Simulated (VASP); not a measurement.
# W3O (P4_2/mmc) in VASP: single point with PBE

Aim: the single point of W3O with PBE.

Everything below comes from runs of VASP 6.6.1. Logs are shortened: lines on timing, memory, paths and dates and some standing lists are left out, and cuts for length are marked.

## Step 1: The cell of the first run

Symmetry: P4_2/mmc, No. 131, tetragonal system. The conventional cell has a = 5.275 Å, b = 5.275 Å, c = 4.885 Å, α = 90.00°, β = 90.00°, γ = 90.00°. Within 3.5 Å of W (site symmetry m2m) lie 10 W at 2.64 to 3.19 Å and 4 O at 2.78 to 2.95 Å. Within 3.2 Å of W (site symmetry -4m2) lie 10 W at 2.44 to 3.19 Å and 4 O at 2.91 Å. O (site symmetry mmm) has 12 W at 2.78 to 2.95 Å within 3.7 Å.

## Step 2: Single point, PBE (strain +0.080 along x and y, +0.000 along z)

The input, INCAR:

```
PREC = Accurate
ENCUT = 520
EDIFF = 1E-6
ISMEAR = 0
SIGMA = 0.15
LREAL = F
LASPH = T
NELM = 100
ALGO = Normal
ISIF = 2
LWAVE = F
LCHARG = T
GGA = PE
LELF = T
LVHAR = T
NBANDS = 58
```

The input, KPOINTS:

```
Automatic mesh
0
Gamma
  8 8 8
```

The input, POSCAR:

```
W3O
1.0
    5.2752631002      0.0000000000      0.0000000000
    0.0000000000      5.2752631002      0.0000000000
    0.0000000000      0.0000000000      4.8845028706
W O
6 2
Direct
    0.5000000000      0.7500000000      0.0000000000
    0.0000000000      0.5000000000      0.7500000000
    0.2500000000      0.0000000000      0.5000000000
    0.5000000000      0.2500000000      0.0000000000
    0.0000000000      0.5000000000      0.2500000000
    0.7500000000      0.0000000000      0.5000000000
    0.5000000000      0.5000000000      0.5000000000
    0.0000000000      0.0000000000      0.0000000000
```

Potentials or basis: VASP PAW PBE potentials, release 64 (W_sv, O).

The run is started by

```bash
> cat potpaw_PBE.64/W_sv/POTCAR potpaw_PBE.64/O/POTCAR > POTCAR
> mpirun -np 1 vasp_std > vasp.out
```

OUTCAR:

```text
PREC = Accurate
   ENCUT = 520
   EDIFF = 1E-6
   ISMEAR = 0
   LREAL = F
   LASPH = T
   NELM = 100
   ISIF = 2
   GGA = PE

 ion  position               nearest neighbor table
   1  0.500  0.750  0.000-   4 2.64   4 2.64   6 3.07   3 3.07   6 3.07   3 3.07   2 3.19   5 3.19
                             2 3.19   5 3.19
   2  0.000  0.500  0.750-   5 2.44   5 2.44   4 3.19   1 3.19   6 3.19   3 3.19   3 3.19   6 3.19
                             1 3.19   4 3.19
   3  0.250  0.000  0.500-   6 2.64   6 2.64   1 3.07   1 3.07   4 3.07   4 3.07   2 3.19   2 3.19
                             5 3.19   5 3.19
   4  0.500  0.250  0.000-   1 2.64   1 2.64   6 3.07   3 3.07   6 3.07   3 3.07   2 3.19   5 3.19
                             2 3.19   5 3.19
   5  0.000  0.500  0.250-   2 2.44   2 2.44   3 3.19   4 3.19   6 3.19   1 3.19   3 3.19   6 3.19
                             1 3.19   4 3.19
   6  0.750  0.000  0.500-   3 2.64   3 2.64   4 3.07   1 3.07   4 3.07   1 3.07   5 3.19   2 3.19
                             5 3.19   2 3.19
   7  0.500  0.500  0.500-
   8  0.000  0.000  0.000-

  LATTYP: Found a simple tetragonal cell.
 ALAT       =     5.2752631002
 C/A-ratio  =     0.9259259259

  Lattice vectors:

 A1 = (   5.2752631002,   0.0000000000,   0.0000000000)
 A2 = (   0.0000000000,   5.2752631002,   0.0000000000)
 A3 = (   0.0000000000,   0.0000000000,   4.8845028706)

Analysis of symmetry for initial positions (statically):
=====================================================================
 Subroutine PRICEL returns:
 Original cell was already a primitive cell.

 Routine SETGRP: Setting up the symmetry group for a
 simple tetragonal supercell.

 Subroutine GETGRP returns: Found 16 space group operations
 (whereof  8 operations were pure point group operations)
 out of a pool of 16 trial point group operations.

The static configuration has the point symmetry D_2h.
 The point group associated with its full space group is D_4h.

Analysis of symmetry for dynamics (positions and initial velocities):
=====================================================================
 Subroutine PRICEL returns:
 Original cell was already a primitive cell.

 Routine SETGRP: Setting up the symmetry group for a
 simple tetragonal supercell.

 Subroutine GETGRP returns: Found 16 space group operations
 (whereof  8 operations were pure point group operations)
 out of a pool of 16 trial point group operations.

The dynamic configuration has the point symmetry D_2h.
 The point group associated with its full space group is D_4h.
[... 111 lines left out ...]
   EDIFF  = 0.1E-05   stopping-criterion for ELM
   LREAL  =      F    real-space projection
   EDIFFG = 0.1E-04   stopping-criterion for IOM
   NSW    =      0    number of steps for IOM
   IBRION =     -1    ionic relax: 0-MD 1-quasi-New 2-CG
   NFREE  =      0    steps in history (QN), initial steepest desc. (CG)
   ISIF   =      2    stress and relaxation
   ISYM   =      2    0-nonsym 1-usesym 2-fastsym
   POTIM  = 0.5000    time-step for ionic-motion
   TEBEG  =    0.0;   TEEND  =   0.0 temperature during run
   PSTRESS=    0.0 pullay stress
   NELECT =      96.0000    total number of electrons
   NUPDOWN=      -1.0000    fix difference up-down
   EMIN   =  10.00;   EMAX   =-10.00  energy-range for DOS
   EFERMI =   0.00;   METHOD = LEGACY
   ISMEAR =     0;   SIGMA  =   0.15  broadening in eV -4-tet -1-fermi 0-gaus
   EFERMI_NEDOS =   21; number of points for ismear=-14 and -15
   IALGO  =     38    algorithm
   IMIX   =      4    mixing-type and parameters
     AMIX     =   0.40;   BMIX     =  1.00
     AMIX_MAG =   1.60;   BMIX_MAG =  1.00
  volume/ion in A,a.u.               =      16.99       114.66
  Fermi-wavevector in a.u.,A,eV,Ry     =   1.457904  2.755040 28.918981  2.125485
  Thomas-Fermi vector in A             =   2.574651
   LORBIT       =      0    0 simple, 1 ext, 2 COOP (PROOUT), +10 PAW based schemes
   GGA     = PE    functional components
   LHFCALC =     F    Hartree Fock is set to
   AEXX    =    0.0000 exact exchange contribution
   IVDW    =     0    specifies the selected vdW correction
   LEPSILON=     F    determine dielectric tensor
   LRPA    =     F    only Hartree local field effects (RPA)
 non-spin polarized calculation
 Gauss-broadening in eV      SIGMA  =   0.15
  energy-cutoff  :      520.00
  volume of cell :      135.93
 maximum number of plane-waves:      3692
 NGX is ok and might be reduce to    40

 number of electron      95.9999992 magnetization

 Free energy of the ion-electron system (eV)
  ---------------------------------------------------
  ext. energy  EPLUGINS =         0.00000000
  ---------------------------------------------------
  free energy    TOTEN  =       -78.94366705 eV

  energy without entropy =      -78.85752693  energy(sigma->0) =      -78.90059699

 E-fermi :   7.7582     XC(G=0): -12.2274

 val. band max:        7.7520338583   @ k =   0.2500   0.0000   0.0000
 cond. band min:       7.7582069734   @ k =   0.3750   0.0000   0.5000
 fundamental gap:      0.0061731151
 Fermi energy:         7.7582002994

 k-point     1 :       0.0000    0.0000    0.0000
  band No.  band energies     occupation
      1     -66.6609      2.00000
      2     -66.6330      2.00000
      3     -66.6244      2.00000
      4     -66.5543      2.00000
      5     -66.5543      2.00000
      6     -66.4045      2.00000
[... 1453 lines left out ...]
     57       9.8210      0.00000
     58      10.0254      0.00000

 [... further k-points ...]
[... 5 lines left out ...]
  --------------------------------------------------------------------------------------
  -------------------------------------------------------------------------------------
  Total      -23.6990299    -23.6990299    -19.2986495      0.0000000      0.0000000      0.0000000
  in kB     -279.3396170   -279.3396170   -227.4724911      0.0000000      0.0000000      0.0000000
  external PRESSURE =    -262.0505750 kB  Pullay stress =       0.0000000 kB

 VOLUME and BASIS-vectors are now :
 -----------------------------------------------------------------------------
  energy-cutoff  :      520.00
  volume of cell :      135.93
      direct lattice vectors                 reciprocal lattice vectors
     5.275263100  0.000000000  0.000000000     0.189564005  0.000000000  0.000000000
     0.000000000  5.275263100  0.000000000     0.000000000  0.189564005  0.000000000
     0.000000000  0.000000000  4.884502871     0.000000000  0.000000000  0.204729125

 POSITION                                       TOTAL-FORCE (eV/Angst)
 -----------------------------------------------------------------------------------
      2.63763      3.95645      0.00000         0.000000      0.599968      0.000000
      0.00000      2.63763      3.66338         0.000000      0.000000      0.000000
      1.31882      0.00000      2.44225         0.599968      0.000000      0.000000
      2.63763      1.31882      0.00000         0.000000     -0.599968      0.000000
      0.00000      2.63763      1.22113         0.000000      0.000000      0.000000
      3.95645      0.00000      2.44225        -0.599968      0.000000      0.000000
      2.63763      2.63763      2.44225         0.000000      0.000000      0.000000
      0.00000      0.00000      0.00000         0.000000      0.000000      0.000000
 -----------------------------------------------------------------------------------
    total drift:                               -0.000000     -0.000000      0.000000

  FREE ENERGIE OF THE ION-ELECTRON SYSTEM (eV)
  ---------------------------------------------------
  free  energy   TOTEN  =       -78.9436670486 eV

  energy  without entropy=      -78.8575269329  energy(sigma->0) =      -78.90059699
```

OSZICAR:

```text
N       E                     dE             d eps       ncg     rms          rms(c)
DAV:   1     0.128915924122E+04    0.12892E+04   -0.55474E+04  8700   0.186E+03
DAV:   2     0.157140730248E+02   -0.12734E+04   -0.12383E+04  8968   0.593E+02
DAV:   3    -0.802895851665E+02   -0.96004E+02   -0.90301E+02 10732   0.146E+02
DAV:   4    -0.855144239614E+02   -0.52248E+01   -0.48405E+01 10824   0.284E+01
DAV:   5    -0.856788843113E+02   -0.16446E+00   -0.16216E+00 10880   0.468E+00    0.354E+01
DAV:   6    -0.834999288395E+02    0.21790E+01   -0.35515E+01 10928   0.285E+01    0.206E+01
DAV:   7    -0.800618506791E+02    0.34381E+01   -0.18408E+01 11796   0.158E+01    0.103E+01
DAV:   8    -0.789343265447E+02    0.11275E+01   -0.42551E+00 11266   0.911E+00    0.138E+00
DAV:   9    -0.789659814239E+02   -0.31655E-01   -0.53629E-01 10638   0.327E+00    0.153E+00
DAV:  10    -0.789479438202E+02    0.18038E-01   -0.68738E-02 11422   0.164E+00    0.102E+00
DAV:  11    -0.789438870495E+02    0.40568E-02   -0.26847E-02 10716   0.852E-01    0.218E-01
DAV:  12    -0.789436618157E+02    0.22523E-03   -0.23850E-03 11586   0.227E-01    0.620E-02
DAV:  13    -0.789436759355E+02   -0.14120E-04   -0.21708E-04  9982   0.654E-02    0.415E-02
DAV:  14    -0.789436680470E+02    0.78885E-05   -0.19487E-05 10076   0.232E-02    0.747E-03
DAV:  15    -0.789436670486E+02    0.99842E-06   -0.21085E-06  7488   0.711E-03
   1 F= -.78943667E+02 E0= -.78900597E+02  d E =-.861401E-01
```

Run time: 6 min. Hardware: 1 thread of Intel Xeon Platinum 8488C (Sapphire Rapids), shared host; peak memory 0.51 GiB.

What came out:

- Free energy: -78.9437 eV
- Pressure: -26.2 GPa
- Largest force: 0.600 eV/Å
- Band gap on the k mesh: zero (bands 48 and 49 overlap by 0.60 eV)

Forces in eV/Å, atoms in the order of the input:
```
W    0.000  0.600  0.000
W    0.000  0.000  0.000
W    0.600  0.000  0.000
W    0.000 -0.600  0.000
W    0.000  0.000  0.000
W   -0.600  0.000  0.000
O    0.000  0.000  0.000
O    0.000  0.000  0.000
```

Levels at points of the mesh, in eV from the Fermi level:
```csv
k point,band 44,band 45,band 46,band 47,band 48,band 49,band 50,band 51,band 52,band 53
"(0.00, 0.00, 0.00)",-1.25,-1.02,-0.66,-0.15,-0.15,0.76,0.90,0.90,1.29,1.89
"(0.50, 0.00, 0.00)",-1.45,-1.07,-0.93,0.19,0.24,0.54,0.63,0.81,1.50,1.52
"(0.50, 0.50, 0.00)",-0.88,-0.88,-0.69,-0.69,-0.27,-0.27,-0.08,0.15,0.29,0.82
"(0.00, 0.00, 0.50)",-1.65,-0.61,-0.61,0.18,0.18,0.27,0.27,0.63,0.63,1.53
"(0.50, 0.00, 0.50)",-0.65,-0.55,-0.48,-0.46,-0.19,-0.12,-0.07,-0.01,0.25,0.69
"(0.50, 0.50, 0.50)",-0.90,-0.79,-0.79,-0.70,-0.70,-0.14,-0.14,0.25,0.25,0.46
```

Caveat: the cell differs from its parent crystal (strain +0.080 along x and y, +0.000 along z); the stress differs along the axes, from -28 to -23 GPa; spin-orbit coupling is left out, which moves the levels of the heavy elements.
